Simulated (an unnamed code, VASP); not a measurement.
BaB3: VASP beside the unnamed code

Contents of INCAR:

```
SYSTEM = BaB3
PREC = Accurate
ENCUT = 600
EDIFF = 1E-6
ISMEAR = 0
SIGMA = 0.1
LREAL = .FALSE.
LASPH = .TRUE.
NELM = 60
ALGO = Normal
ISIF = 3
LWAVE = .FALSE.
LCHARG = .FALSE.
GGA = PE
IBRION = 2
NSW = 90
EDIFFG = -0.04
```

KPOINTS

```
regular mesh
0
G
  4 4 4
  0 0 0
```

POSCAR

```
BaB3
1.0
    3.8210881057      0.0000000000      0.0000000000
    0.0000000000      3.8210881057      0.0000000000
    0.0000000000      0.0000000000      3.8210881057
Ba B
1 3
Direct
    0.0000000000      0.0000000000      0.0000000000
    0.0000000000      0.5000000000      0.5000000000
    0.5000000000      0.0000000000      0.5000000000
    0.5000000000      0.5000000000      0.0000000000
```

Input for the unnamed code:

```yaml
crystal:
  lattice:
    - [3.8210881057, 0.0, 0.0]
    - [0.0, 3.8210881057, 0.0]
    - [0.0, 0.0, 3.8210881057]
  atoms:
    - { symbol: Ba, position: [0.0, 0.0, 0.0] }
    - { symbol: B, position: [0.0, 0.5, 0.5] }
    - { symbol: B, position: [0.5, 0.0, 0.5] }
    - { symbol: B, position: [0.5, 0.5, 0.0] }
basis:
  ecutwfc: 420
kpoints:
  mp_grid: { grid: [4, 4, 4] }
hamiltonian:
  xc: pbe
scf:
  occupations: { method: gaussian, width: 0.1 }
  lower_state_search: "off"
output:
  forces: true
  stress: true
  eigenvalues: true
relax:
  adjacent_minimum: "off"
  f_tol: 0.04
  max_steps: 70
  cell: { stress_tol: 0.4 }
```

Alike in both runs: task relaxation of cell and atoms; functional PBE; k mesh 4 × 4 × 4; occupations gaussian, width 0.1 eV; no spin polarisation.

|  | VASP | unnamed code |
| --- | --- | --- |
| version | VASP 6.6.1 | unnamed code |
| potentials or method | VASP PAW PBE potentials, release 64 (Ba_sv, B), cutoff 600 eV | scalar-relativistic, plane waves, PAW |
| valence electrons in the cell | 19 | 19 |

VASP gave:

* gap on the k mesh at the Fermi level, each at its own relaxed structure (eV): none
* relaxed volume (Å³/atom): 17.35
* relaxed cell length with the largest relative difference (Å): 4.109

Problem. What did the unnamed code give for the same quantities?

Solution. gap on the k mesh at the Fermi level, each at its own relaxed structure (eV): none; relaxed volume (Å³/atom): 16.90; relaxed cell length with the largest relative difference (Å): 4.073.

A gap of «none» marks a metal or a gap that the smearing closes.

The k mesh is coarse, so the values compare programs but aren't converged. Spin-orbit coupling is off throughout. Noted on VASP's run: the volume moved by over 15 %.

Time and hardware:

- unnamed code: 3.8 s of wall time on 1 thread of an Intel Xeon Platinum 8488C (Sapphire Rapids), started by `dft run input.yaml --threads 1 --pin off --max-ram 2560MiB --backend cpu --events-out ev --progress --plain --runs-dir out`.

Each time is that of a single run on a shared host, so it is rough. The unnamed code's time covers its whole relaxation, of 5 steps. The unnamed code was a development build. These times show the scale of the cost.
